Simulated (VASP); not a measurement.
# HPt12 in VASP: a series of runs

The runs below take HPt12 through single point, with PBE.

Program: VASP 6.6.1. These are calculated values, not measurements. Logs are shortened: lines on timing, memory, paths and dates and some standing lists are left out, and cuts for length are marked.

### Step 1. The cell of the first run

The cell holds a slab with vacuum, 13 atoms: a = 5.615 Å, b = 5.615 Å, c = 20.852 Å, α = 90.00°, β = 90.00°, γ = 90.00°.

### Step 2. Single point, PBE, collinear spin

Contents of INCAR:

```
PREC = Accurate
ENCUT = 520
EDIFF = 1E-6
ISMEAR = 0
SIGMA = 0.1
LREAL = False
LASPH = True
NELM = 150
ALGO = Normal
ISIF = 2
LWAVE = False
LCHARG = False
ISPIN = 2
MAGMOM = 0 0 0 0 0 0 0 0 0 0 0 0 1
LORBIT = 11
LMAXMIX = 4
LDIPOL = True
IDIPOL = 3
DIPOL = 0.5 0.5 0.300
GGA = PE
NBANDS = 76
KPAR = 4
```

Contents of KPOINTS:

```
Automatic mesh
0
Gamma
  5 5 1
```

Contents of POSCAR:

```
HPt12
1.0
    5.6145835605      0.0000000000      0.0000000000
    0.0000000000      5.6145835605      0.0000000000
    0.0000000000      0.0000000000     20.8516597862
Pt H
12 1
Direct
    0.2500000000      0.2500000000      0.1918312519
    0.2500000000      0.7500000000      0.1918312519
    0.7500000000      0.2500000000      0.1918312519
    0.7500000000      0.7500000000      0.1918312519
    0.0000000000      0.0000000000      0.2842219789
    0.0000000000      0.5000000000      0.2842219789
    0.5000000000      0.0000000000      0.2842219789
    0.5000000000      0.5000000000      0.2842219789
    0.2500000000      0.2500000000      0.3765484315
    0.2500000000      0.7500000000      0.3765484315
    0.7500000000      0.2500000000      0.3765484315
    0.7500000000      0.7500000000      0.3765484315
    0.2500000000      0.2500000000      0.4834943544
```

Potentials or basis: VASP PAW PBE potentials, release 64 (Pt, H).

On the command line:

```
> cat potpaw_PBE.64/Pt/POTCAR potpaw_PBE.64/H/POTCAR > POTCAR
> mpirun -np 4 vasp_std > vasp.out
```

OUTCAR:

```text
PREC = Accurate
   ENCUT = 520
   EDIFF = 1E-6
   ISMEAR = 0
   LREAL = False
   LASPH = True
   NELM = 150
   ISIF = 2
   ISPIN = 2
   LORBIT = 11
   GGA = PE

 ion  position               nearest neighbor table
   1  0.250  0.250  0.192-   5 2.77   6 2.77   7 2.77   8 2.77   2 2.81   3 2.81   2 2.81   3 2.81

   2  0.250  0.750  0.192-   5 2.77   6 2.77   7 2.77   8 2.77   1 2.81   4 2.81   1 2.81   4 2.81

   3  0.750  0.250  0.192-   5 2.77   6 2.77   7 2.77   8 2.77   1 2.81   4 2.81   4 2.81   1 2.81
[... 15 lines left out ...]
  11  0.750  0.250  0.377-   5 2.77   6 2.77   7 2.77   8 2.77   9 2.81  12 2.81  12 2.81   9 2.81

  12  0.750  0.750  0.377-   5 2.77   6 2.77   7 2.77   8 2.77  10 2.81  11 2.81  11 2.81  10 2.81

  13  0.250  0.250  0.483-

  LATTYP: Found a simple tetragonal cell.
 ALAT       =     5.6145835605
 C/A-ratio  =     3.7138390695

  Lattice vectors:

 A1 = (   5.6145835605,   0.0000000000,   0.0000000000)
 A2 = (   0.0000000000,   5.6145835605,   0.0000000000)
 A3 = (   0.0000000000,   0.0000000000,  20.8516597862)

Analysis of symmetry for initial positions (statically):
=====================================================================
 Subroutine PRICEL returns:
 Original cell was already a primitive cell.

 Routine SETGRP: Setting up the symmetry group for a
 simple tetragonal supercell.

 Subroutine GETGRP returns: Found  8 space group operations
 (whereof  2 operations were pure point group operations)
 out of a pool of 16 trial point group operations.

The static configuration has the point symmetry C_1h.
 The point group associated with its full space group is C_4v.

Analysis of symmetry for dynamics (positions and initial velocities):
=====================================================================
 Subroutine PRICEL returns:
 Original cell was already a primitive cell.

 Routine SETGRP: Setting up the symmetry group for a
 simple tetragonal supercell.

 Subroutine GETGRP returns: Found  8 space group operations
 (whereof  2 operations were pure point group operations)
 out of a pool of 16 trial point group operations.

The dynamic configuration has the point symmetry C_1h.
 The point group associated with its full space group is C_4v.

Analysis of structural, dynamic, and magnetic symmetry:
[... 182 lines left out ...]
      4      -7.3993      1.00000
      5      -7.2954      1.00000
      6      -7.2664      1.00000
[... 439 lines left out ...]
     71       2.4534      0.00000
     72       2.8354      0.00000
 Fermi energy:        -1.0363532348

 spin component 2

 k-point     1 :       0.0000    0.0000    0.0000
  band No.  band energies     occupation
      1      -9.9110      1.00000
      2      -7.5147      1.00000
      3      -7.5147      1.00000
      4      -7.3993      1.00000
      5      -7.2954      1.00000
      6      -7.2664      1.00000
[... 439 lines left out ...]
     71       2.4534      0.00000
     72       2.8354      0.00000
 [bands above 72 left out]

------------------------ aborting loop because EDIFF is reached ----------------------------------------

 vacuum level on the upper side and lower side of the slab       (xc-potential included)        -0.051        -0.162

  FORCE on cell =-STRESS in cart. coord.  units (eV):
  Direction    XX          YY          ZZ          XY          YZ          ZX
  --------------------------------------------------------------------------------------
  -------------------------------------------------------------------------------------
  Total      -12.7851758    -12.7851758     -5.2721194      0.0000000     -0.0000000      0.0000000
  in kB      -31.1631648    -31.1631648    -12.8505019      0.0000000     -0.0000000      0.0000000
  external PRESSURE =     -25.0589438 kB  Pullay stress =       0.0000000 kB

 VOLUME and BASIS-vectors are now :
 -----------------------------------------------------------------------------
  energy-cutoff  :      520.00
  volume of cell :      657.32
      direct lattice vectors                 reciprocal lattice vectors
     5.614583560  0.000000000  0.000000000     0.178107599  0.000000000  0.000000000
     0.000000000  5.614583560  0.000000000     0.000000000  0.178107599  0.000000000
     0.000000000  0.000000000 20.851659786     0.000000000  0.000000000  0.047957813

 POSITION                                       TOTAL-FORCE (eV/Angst)
 -----------------------------------------------------------------------------------
      1.40365      1.40365      4.00000         0.000000     -0.000000      0.070269
      1.40365      4.21094      4.00000         0.000000      0.000000      0.010467
      4.21094      1.40365      4.00000         0.000000      0.000000      0.010467
      4.21094      4.21094      4.00000         0.000000      0.000000     -0.137893
      0.00000      0.00000      5.92650        -0.020206     -0.020206     -0.082742
      0.00000      2.80729      5.92650        -0.020206      0.020206     -0.082742
      2.80729      0.00000      5.92650         0.020206     -0.020206     -0.082742
      2.80729      2.80729      5.92650         0.020206      0.020206     -0.082742
      1.40365      1.40365      7.85166         0.000000      0.000000      2.928229
      1.40365      4.21094      7.85166         0.000000      0.000000     -0.011737
      4.21094      1.40365      7.85166         0.000000      0.000000     -0.011737
      4.21094      4.21094      7.85166         0.000000      0.000000      0.126754
      1.40365      1.40365     10.08166         0.000000      0.000000     -2.653854
 -----------------------------------------------------------------------------------
    total drift:                                0.000000     -0.000000     -0.000027

  FREE ENERGIE OF THE ION-ELECTRON SYSTEM (eV)
  ---------------------------------------------------
  free  energy   TOTEN  =       -68.2405472398 eV

  energy  without entropy=      -68.1033922212  energy(sigma->0) =      -68.17196973

 vacuum level on the upper side and lower side of the slab         4.715         4.585

 total charge

# of ion       s       p       d       tot
------------------------------------------
    1        0.618   0.399   8.028   9.045
    2        0.616   0.397   8.031   9.044
    3        0.616   0.397   8.031   9.044
    4        0.621   0.392   8.043   9.055
    5        0.618   0.586   8.014   9.218
    6        0.618   0.586   8.014   9.218
    7        0.618   0.586   8.014   9.218
    8        0.618   0.586   8.014   9.218
    9        0.615   0.468   7.941   9.024
   10        0.610   0.395   8.032   9.037
   11        0.610   0.395   8.032   9.037
   12        0.616   0.393   8.041   9.050
   13        0.370   0.002   0.000   0.372
--------------------------------------------------
tot          7.765   5.581  96.238 109.584

 magnetization (x)

# of ion       s       p       d       tot
------------------------------------------
    1        0.000  -0.000   0.000   0.000
    2        0.000  -0.000   0.000   0.000
    3        0.000  -0.000   0.000   0.000
    4       -0.000  -0.000   0.000   0.000
    5        0.000  -0.000   0.000   0.000
    6        0.000  -0.000   0.000   0.000
    7        0.000  -0.000   0.000   0.000
    8        0.000  -0.000   0.000   0.000
    9        0.000  -0.000   0.000   0.000
   10        0.000  -0.000   0.000   0.000
   11        0.000  -0.000   0.000   0.000
   12        0.000  -0.000   0.000   0.000
   13       -0.000   0.000   0.000  -0.000
--------------------------------------------------
tot          0.000  -0.000   0.000   0.000
```

stdout:

```text
POSCAR found type information on POSCAR PtH
 POSCAR found :  2 types and      13 ions
 scaLAPACK will be used
 LDA part: xc-table for (Slater+PW92), standard interpolation
 POSCAR, INCAR and KPOINTS ok, starting setup
 FFT: planning ... GRIDC
 FFT: planning ... GRID_SOFT
 FFT: planning ... GRID
 WAVECAR not read
 entering main loop
```

Wall time 25 min (4 MPI ranks of Intel Xeon Platinum 8259CL at 2.50GHz (Skylake/Cascade Lake), shared host); peak memory 1.1 GiB.

Results:

```
Free energy                                           : -68.2405 eV
Largest force                                         : 2.928 eV/Å
Net moment                                            : 0.00 μB per cell
Valence electrons inside the program's atomic spheres : Pt 9.04, 9.05, 9.22, 9.02 (each value once); H 0.37
```

Forces on the atoms (eV/Å):
```
Pt   0.000  0.000  0.070
Pt   0.000  0.000  0.010
Pt   0.000  0.000  0.010
Pt   0.000  0.000 -0.138
Pt  -0.020 -0.020 -0.083
Pt  -0.020  0.020 -0.083
Pt   0.020 -0.020 -0.083
Pt   0.020  0.020 -0.083
Pt   0.000  0.000  2.928
Pt   0.000  0.000 -0.012
Pt   0.000  0.000 -0.012
Pt   0.000  0.000  0.127
H    0.000  0.000 -2.654
```

Caveat: spin-orbit coupling is left out, which moves the levels of the heavy elements.

### Step 3. Single point, PBE, collinear spin

Contents of INCAR:

```
ALGO     = Normal         # electronic algorithm
DIPOL    = 0.5 0.5 0.290
EDIFF    = 1E-6           # SCF threshold, eV
ENCUT    = 520            # plane-wave cutoff, eV
GGA      = PE             # functional
IDIPOL   = 3            
ISIF     = 2              # what is computed and relaxed
ISMEAR   = 0              # smearing method
ISPIN    = 2              # spin polarisation
KPAR     = 4            
LASPH    = True           # aspherical terms in the spheres
LCHARG   = False          # write CHGCAR
LDIPOL   = True         
LMAXMIX  = 4              # l up to which the mixer works
LORBIT   = 11             # projections on sites
LREAL    = False          # projectors in reciprocal space
LWAVE    = False          # write WAVECAR
MAGMOM   = 0 0 0 0 0 0 0 0 0 0 0 0 1 # initial moments
NBANDS   = 76             # bands
NELM     = 150            # most SCF steps
PREC     = Accurate       # precision mode
SIGMA    = 0.1            # smearing width, eV
```

Contents of KPOINTS:

```
k-points
0
Gamma
  5 5 1
```

Changes to POSCAR since step 2:

```diff
@@ -20,2 +20,2 @@
     0.7500000000      0.7500000000      0.3765484315
-    0.2500000000      0.2500000000      0.4834943544
+    0.5000000000      0.5000000000      0.3621610876
```

Potentials or basis: VASP PAW PBE potentials, release 64 (Pt, H).

On the command line:

```
> cat potpaw_PBE.64/Pt/POTCAR potpaw_PBE.64/H/POTCAR > POTCAR
> mpirun -np 4 vasp_std > vasp.out
```

Run time: 12 min. Hardware: 4 MPI ranks of AMD EPYC 7R43 (Zen 3), shared host; peak memory 1.1 GiB.

It converged, with:

```yaml
Free_energy: -68.9123 eV
Largest_force: 2.330 eV/Å
Net_moment: 0.00 μB per cell
Valence_electrons_inside_the_program's_atomic_spheres: Pt 9.05, 9.22, 9.43, 9.11 (each value once); H 0.56
```

Forces in eV/Å, atoms in the order of the input:
```
Pt  -0.039 -0.039 -0.037
Pt  -0.039  0.039 -0.037
Pt   0.039 -0.039 -0.037
Pt   0.039  0.039 -0.037
Pt   0.000  0.000 -0.035
Pt   0.000  0.000 -0.308
Pt   0.000  0.000 -0.308
Pt   0.000  0.000 -2.330
Pt  -0.515 -0.515  0.291
Pt  -0.515  0.515  0.291
Pt   0.515 -0.515  0.291
Pt   0.515  0.515  0.291
H    0.000  0.000  1.964
```

Levels at points of the mesh, in eV from the Fermi level:
Spin up:
| k point | band 58 | band 59 | band 60 | band 61 | band 62 | band 63 |
| --- | --- | --- | --- | --- | --- | --- |
| (0.00, 0.00, 0.00) | 0.04 | 0.04 | 0.11 | 0.11 | 0.33 | 0.75 |
Spin down:
```csv
k point,band 57,band 58,band 59,band 60,band 61,band 62,band 63,band 64
"(0.00, 0.00, 0.00)",0.01,0.04,0.04,0.11,0.11,0.33,0.75,0.76
```

Caveat: spin-orbit coupling is left out, which moves the levels of the heavy elements.
